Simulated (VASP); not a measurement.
# ZrInSe3 (P6/mmm) in VASP: a series of runs

ZrInSe3 is run at these levels: PBE; tasks: single point.

Program: VASP 6.6.1. These are calculated values, not measurements. Logs are shortened: lines on timing, memory, paths and dates and some standing lists are left out, and cuts for length are marked.

## (1) The cell of the first run

Symmetry: P6/mmm, No. 191, hexagonal system. Conventional cell: a = 8.469 Å, b = 8.469 Å, c = 7.281 Å, α = 90.00°, β = 90.00°, γ = 120.00°. Within 4.9 Å of Zr (site symmetry -6m2) lie 11 Se at 3.64 to 4.89 Å and 3 Zr at 4.89 Å. In (site symmetry 6mm) has 1 Se at 2.37 Å and 1 In at 2.54 Å within 3.1 Å. Within 3.2 Å of Se (site symmetry -6m2) lie 3 Se at 2.44 Å. Se (site symmetry 6/mmm) has 2 In at 2.37 Å within 3.1 Å. Se (site symmetry mmm) has 2 Se at 2.44 Å within 3.2 Å.

The cell was generated, and may not be a known phase.

## (2) Single point, PBE

INCAR

```
PREC = Accurate
ENCUT = 500
EDIFF = 1E-6
ISMEAR = 0
SIGMA = 0.15
LREAL = F
LASPH = T
NELM = 120
ALGO = Normal
ISIF = 2
LWAVE = F
LCHARG = F
GGA = PE
NBANDS = 54
GGA_COMPAT = F
```

KPOINTS

```
regular mesh
0
Gamma
  2 2 2
```

POSCAR

```
ZrInSe3
1.0
    8.4688481523      0.0000000000      0.0000000000
   -4.2344240761      7.3342376406      0.0000000000
    0.0000000000      0.0000000000      7.2812606326
Zr In Se
2 2 6
Direct
    0.3333333333      0.6666666667      0.0000000000
    0.6666666667      0.3333333333      0.0000000000
    0.0000000000      0.0000000000      0.6746048313
    0.0000000000      0.0000000000      0.3253951687
    0.3333333333      0.6666666667      0.5000000000
    0.6666666667      0.3333333333      0.5000000000
    0.0000000000      0.0000000000      0.0000000000
    0.5000000000      0.0000000000      0.5000000000
    0.0000000000      0.5000000000      0.5000000000
    0.5000000000      0.5000000000      0.5000000000
```

Potentials or basis: VASP PAW PBE potentials, release 64 (Zr_sv, In_d, Se).

The run is started by

```sh
cat potpaw_PBE.64/Zr_sv/POTCAR potpaw_PBE.64/In_d/POTCAR potpaw_PBE.64/Se/POTCAR > POTCAR
mpirun -np 1 vasp_std > vasp.out
```

OUTCAR:

```text
PREC = Accurate
   ENCUT = 500
   EDIFF = 1E-6
   ISMEAR = 0
   LREAL = F
   LASPH = T
   NELM = 120
   ISIF = 2
   GGA = PE

 ion  position               nearest neighbor table
   1  0.333  0.667  0.000-
   2  0.667  0.333  0.000-
   3  0.000  0.000  0.675-   7 2.37   4 2.54
   4  0.000  0.000  0.325-   7 2.37   3 2.54
   5  0.333  0.667  0.500-   8 2.44   9 2.44  10 2.44
   6  0.667  0.333  0.500-   8 2.44   9 2.44  10 2.44
   7  0.000  0.000  0.000-   3 2.37   4 2.37
   8  0.500  0.000  0.500-   5 2.44   6 2.44
   9  0.000  0.500  0.500-   5 2.44   6 2.44
  10  0.500  0.500  0.500-   5 2.44   6 2.44

  LATTYP: Found a hexagonal cell.
 ALAT       =     8.4688481523
 C/A-ratio  =     0.8597698886

  Lattice vectors:

 A1 = (   8.4688481523,   0.0000000000,   0.0000000000)
 A2 = (  -4.2344240761,   7.3342376406,   0.0000000000)
 A3 = (   0.0000000000,   0.0000000000,   7.2812606326)

Analysis of symmetry for initial positions (statically):
=====================================================================
 Subroutine PRICEL returns:
 Original cell was already a primitive cell.

 Routine SETGRP: Setting up the symmetry group for a
 hexagonal supercell.

 Subroutine GETGRP returns: Found 24 space group operations
 (whereof 24 operations were pure point group operations)
 out of a pool of 24 trial point group operations.

The static configuration has the point symmetry D_6h.

Analysis of symmetry for dynamics (positions and initial velocities):
=====================================================================
 Subroutine PRICEL returns:
 Original cell was already a primitive cell.

 Routine SETGRP: Setting up the symmetry group for a
 hexagonal supercell.

 Subroutine GETGRP returns: Found 24 space group operations
 (whereof 24 operations were pure point group operations)
 out of a pool of 24 trial point group operations.

The dynamic configuration has the point symmetry D_6h.

 Subroutine INISYM returns: Found 24 space group operations
 (whereof 24 operations are pure point group operations),
 and found     1 'primitive' translations

----------------------------------------------------------------------------------------

                                     Primitive cell

  volume of cell :     452.2576

  direct lattice vectors                    reciprocal lattice vectors
     8.468848152  0.000000000  0.000000000     0.118079812  0.068173411  0.000000000
    -4.234424076  7.334237641  0.000000000     0.000000000  0.136346823  0.000000000
     0.000000000  0.000000000  7.281260633     0.000000000  0.000000000  0.137338855

  length of vectors
     8.468848152  8.468848152  7.281260633     0.136346823  0.136346823  0.137338855

  position of ions in fractional coordinates (direct lattice)
     0.333333333  0.666666667  0.000000000
     0.666666667  0.333333333  0.000000000
     0.000000000  0.000000000  0.674604831
     0.000000000  0.000000000  0.325395169
     0.333333333  0.666666667  0.500000000
     0.666666667  0.333333333  0.500000000
     0.000000000  0.000000000  0.000000000
     0.500000000  0.000000000  0.500000000
     0.000000000  0.500000000  0.500000000
     0.500000000  0.500000000  0.500000000

  ion indices of the primitive-cell ions
   primitive index   ion index
                 1           1
                 2           2
                 3           3
                 4           4
                 5           5
                 6           6
                 7           7
                 8           8
                 9           9
                10          10

----------------------------------------------------------------------------------------

 KPOINTS: regular mesh

Automatic generation of k-mesh.
 Grid dimensions read from file:
 generate k-points for:    2    2    2

 Generating k-lattice:

  Cartesian coordinates                     Fractional coordinates (reciprocal lattice)
     0.059039906  0.034086706  0.000000000     0.500000000  0.000000000  0.000000000
     0.000000000  0.068173411  0.000000000     0.000000000  0.500000000  0.000000000
     0.000000000  0.000000000  0.068669428     0.000000000  0.000000000  0.500000000

  Length of vectors
     0.068173411  0.068173411  0.068669428

  Shift w.r.t. Gamma in fractional coordinates (k-lattice)
     0.000000000  0.000000000  0.000000000

 Subroutine IBZKPT returns following result:
 ===========================================

 Found      4 irreducible k-points:

 Following reciprocal coordinates:
            Coordinates               Weight
  0.000000  0.000000  0.000000      1.000000
  0.500000 -0.000000  0.000000      3.000000
  0.000000  0.000000  0.500000      1.000000
  0.500000 -0.000000  0.500000      3.000000
   k-points           NKPTS =      4   k-points in BZ     NKDIM =      4   number of bands    NBANDS=     54
   number of dos      NEDOS =    301   number of ions     NIONS =     10
   total plane-waves  NPLWV = 221184
   dimension x,y,z NGX =    64 NGY =   64 NGZ =   54
   dimension x,y,z NGXF=   128 NGYF=  128 NGZF=  108
   ions per type =               2   2   6
   NGX,Y,Z   is equivalent  to a cutoff of  12.56, 12.56, 12.33 a.u.
   NGXF,Y,Z  is equivalent  to a cutoff of  25.13, 25.13, 24.66 a.u.
 SYSTEM =  unknown system
   PREC   = accura    normal or accurate (medium, high low for compatibility)
   ISTART =      0    job   : 0-new  1-cont  2-samecut
   ICHARG =      2    charge: 1-file 2-atom 10-const
   ISPIN  =      1    spin polarized calculation?
   LNONCOLLINEAR =      F non collinear calculations
   LSORBIT =      F    spin-orbit coupling
   LASPH  =      T    aspherical Exc in radial PAW
   ENCUT  =  500.0 eV  36.75 Ry    6.06 a.u.  15.44 15.44 13.28*2*pi/ulx,y,z
   NELM   =    120;   NELMIN=  2; NELMDL= -5     # of ELM steps
   EDIFF  = 0.1E-05   stopping-criterion for ELM
   LREAL  =      F    real-space projection
[... 7 lines left out ...]
   TEBEG  =    0.0;   TEEND  =   0.0 temperature during run
   PSTRESS=    0.0 pullay stress
   NELECT =      86.0000    total number of electrons
   NUPDOWN=      -1.0000    fix difference up-down
   EMIN   =  10.00;   EMAX   =-10.00  energy-range for DOS
   EFERMI =   0.00;   METHOD = LEGACY
   ISMEAR =     0;   SIGMA  =   0.15  broadening in eV -4-tet -1-fermi 0-gaus
   EFERMI_NEDOS =   21; number of points for ismear=-14 and -15
   IALGO  =     38    algorithm
   IMIX   =      4    mixing-type and parameters
     AMIX     =   0.40;   BMIX     =  1.00
     AMIX_MAG =   1.60;   BMIX_MAG =  1.00
  volume/ion in A,a.u.               =      45.23       305.20
  Fermi-wavevector in a.u.,A,eV,Ry     =   0.941410  1.779008 12.058213  0.886254
  Thomas-Fermi vector in A             =   2.068919
   LORBIT       =      0    0 simple, 1 ext, 2 COOP (PROOUT), +10 PAW based schemes
   GGA     = PE    functional components
   LHFCALC =     F    Hartree Fock is set to
   AEXX    =    0.0000 exact exchange contribution
   IVDW    =     0    specifies the selected vdW correction
   LEPSILON=     F    determine dielectric tensor
   LRPA    =     F    only Hartree local field effects (RPA)
 non-spin polarized calculation
 Gauss-broadening in eV      SIGMA  =   0.15
  energy-cutoff  :      500.00
  volume of cell :      452.26
 maximum number of plane-waves:     11534
 NGX is ok and might be reduce to    64
   NGX = 31   NGY = 31   NGZ = 27

 number of electron      85.9999984 magnetization

 Free energy of the ion-electron system (eV)
  ---------------------------------------------------
  ext. energy  EPLUGINS =         0.00000000
  ---------------------------------------------------
  free energy    TOTEN  =       -30.71728807 eV

  energy without entropy =      -30.36756416  energy(sigma->0) =      -30.54242611

 E-fermi :   1.4976     XC(G=0):  -7.1779

 val. band max:        1.4922944418   @ k =   0.0000   0.0000   0.0000
 cond. band min:       1.4982855231   @ k =   0.5000  -0.0000   0.5000
 fundamental gap:      0.0059910813
 Fermi energy:         1.4976084818

 k-point     1 :       0.0000    0.0000    0.0000
  band No.  band energies     occupation
      1     -49.4588      2.00000
      2     -49.4587      2.00000
      3     -27.4424      2.00000
      4     -27.4421      2.00000
      5     -27.3768      2.00000
      6     -27.3768      2.00000
[... 46 lines left out ...]
     53       2.4439      0.00000
     54       3.2828      0.00000

 k-point     2 :       0.5000   -0.0000    0.0000
  band No.  band energies     occupation
      1     -49.4588      2.00000
      2     -49.4587      2.00000
      3     -27.4423      2.00000
      4     -27.4422      2.00000
      5     -27.3769      2.00000
      6     -27.3762      2.00000
[... 46 lines left out ...]
     53       2.6094      0.00000
     54       3.1677      0.00000

 k-point     3 :       0.0000    0.0000    0.5000
  band No.  band energies     occupation
      1     -49.4588      2.00000
      2     -49.4587      2.00000
      3     -27.4424      2.00000
      4     -27.4421      2.00000
      5     -27.3768      2.00000
      6     -27.3768      2.00000
[... 46 lines left out ...]
     53       2.3921      0.00000
     54       2.3921      0.00000

 k-point     4 :       0.5000   -0.0000    0.5000
  band No.  band energies     occupation
      1     -49.4588      2.00000
      2     -49.4587      2.00000
      3     -27.4423      2.00000
      4     -27.4422      2.00000
      5     -27.3769      2.00000
      6     -27.3762      2.00000
[... 46 lines left out ...]
     53       2.4872      0.00000
     54       2.8782      0.00000

------------------------ aborting loop because EDIFF is reached ----------------------------------------

  FORCE on cell =-STRESS in cart. coord.  units (eV):
  Direction    XX          YY          ZZ          XY          YZ          ZX
  --------------------------------------------------------------------------------------
  -------------------------------------------------------------------------------------
  Total        0.8235465      0.8235465     -0.0019917      0.0000000      0.0000000     -0.0000000
  in kB        2.9175132      2.9175132     -0.0070560      0.0000000      0.0000000     -0.0000000
  external PRESSURE =       1.9426568 kB  Pullay stress =       0.0000000 kB

 VOLUME and BASIS-vectors are now :
 -----------------------------------------------------------------------------
  energy-cutoff  :      500.00
  volume of cell :      452.26
      direct lattice vectors                 reciprocal lattice vectors
     8.468848152  0.000000000  0.000000000     0.118079812  0.068173411  0.000000000
    -4.234424076  7.334237641  0.000000000     0.000000000  0.136346823  0.000000000
     0.000000000  0.000000000  7.281260633     0.000000000  0.000000000  0.137338855

 POSITION                                       TOTAL-FORCE (eV/Angst)
 -----------------------------------------------------------------------------------
     -0.00000      4.88949      0.00000        -0.000000     -0.000000      0.000000
      4.23442      2.44475      0.00000         0.000000      0.000000      0.000000
      0.00000      0.00000      4.91197         0.000000     -0.000000      0.052733
      0.00000      0.00000      2.36929         0.000000     -0.000000     -0.052733
     -0.00000      4.88949      3.64063         0.000000      0.000000      0.000000
      4.23442      2.44475      3.64063         0.000000     -0.000000      0.000000
      0.00000      0.00000      0.00000         0.000000     -0.000000      0.000000
      4.23442      0.00000      3.64063         0.000000     -0.000000      0.000000
     -2.11721      3.66712      3.64063         0.000000     -0.000000      0.000000
      2.11721      3.66712      3.64063         0.000000     -0.000000      0.000000
 -----------------------------------------------------------------------------------
    total drift:                                0.000000      0.000000      0.000000

  FREE ENERGIE OF THE ION-ELECTRON SYSTEM (eV)
  ---------------------------------------------------
  free  energy   TOTEN  =       -30.7172880652 eV

  energy  without entropy=      -30.3675641610  energy(sigma->0) =      -30.54242611
```

It took 4 min on 1 thread of Intel Xeon (Emerald Rapids), shared host; peak memory 0.54 GiB.

Results:

```
Free energy            : -30.7173 eV
Pressure               : 0.2 GPa
Largest force          : 0.053 eV/Å
Band gap on the k mesh : zero (bands 43 and 44 overlap by 0.10 eV)
```

Forces on the atoms (eV/Å):
```
Zr   0.000  0.000  0.000
Zr   0.000  0.000  0.000
In   0.000  0.000  0.053
In   0.000  0.000 -0.053
Se   0.000  0.000  0.000
Se   0.000  0.000  0.000
Se   0.000  0.000  0.000
Se   0.000  0.000  0.000
Se   0.000  0.000  0.000
Se   0.000  0.000  0.000
```

Levels at points of the mesh, in eV from the Fermi level:
```csv
k point,band 40,band 41,band 42,band 43,band 44,band 45
"(0.00, 0.00, 0.00)",-1.13,-0.02,-0.02,-0.01,0.02,0.18
"(0.50, 0.00, 0.00)",-0.53,-0.40,-0.09,0.01,0.01,0.02
"(0.00, 0.00, 0.50)",-1.13,-0.88,0.11,0.11,0.14,0.14
"(0.50, 0.00, 0.50)",-0.72,-0.17,-0.14,0.00,0.01,0.02
```

Caveat: the k points lie up to 0.43 Å⁻¹ apart; spin-orbit coupling is left out, which moves the levels of the heavy elements.

## (3) Single point, PBE

INCAR

```
ALGO = Normal ; EDIFF = 1E-6
ENCUT = 500 ; GGA = PE
GGA_COMPAT = False ; ISIF = 2
ISMEAR = 0 ; LASPH = True
LCHARG = False ; LREAL = False
LWAVE = False ; NBANDS = 30
NELM = 120 ; PREC = Accurate
SIGMA = 0.15
```

KPOINTS

```
k-points
0
Gamma
  3 3 3
```

POSCAR

```
ZrInSe3
1.0
    5.6999823384      0.0000000000      0.0000000000
   -2.8499911692      4.9363295062      0.0000000000
    0.0000000000      0.0000000000      5.9576048716
Zr In Se
1 1 3
Direct
    0.0000000000      0.0000000000      0.0000000000
    0.0000000000      0.0000000000      0.5000000000
    0.4999850632      0.0000000000      0.0000000000
    0.0000000000      0.4999850632      0.0000000000
    0.5000149368      0.5000149368      0.0000000000
```

Potentials or basis: VASP PAW PBE potentials, release 64 (Zr_sv, In_d, Se).

The run is started by

```sh
cat potpaw_PBE.64/Zr_sv/POTCAR potpaw_PBE.64/In_d/POTCAR potpaw_PBE.64/Se/POTCAR > POTCAR
mpirun -np 1 vasp_std > vasp.out
```

Run time: 26 s. Hardware: 1 thread of Intel Xeon 8481C, shared host; peak memory 0.28 GiB.

It converged, with:

| Quantity | Value |
| --- | --- |
| Free energy | -22.2910 eV |
| Pressure | 0.1 GPa |
| Band gap on the k mesh | zero (an odd number of electrons rules out a gap without spin polarisation) |

Stress tensor (GPa, compression positive):
```
-0.07  0.00  0.00
 0.00 -0.07  0.00
 0.00  0.00  0.30
```

Levels at points of the mesh, in eV from the Fermi level:
| k point | band 19 | band 20 | band 21 | band 22 | band 23 | band 24 |
| --- | --- | --- | --- | --- | --- | --- |
| (0.00, 0.00, 0.00) | -0.98 | 0.20 | 0.20 | 0.87 | 1.08 | 1.08 |

Caveat: the k points lie up to 0.42 Å⁻¹ apart, too coarse for converged energies and pressures of a metal; spin-orbit coupling is left out, which moves the levels of the heavy elements; an odd number of electrons without spin polarisation forces a metal; a magnetic or distorted state may lie lower.

The gap in the log of VASP goes by the Fermi energy; the results here count the filled bands.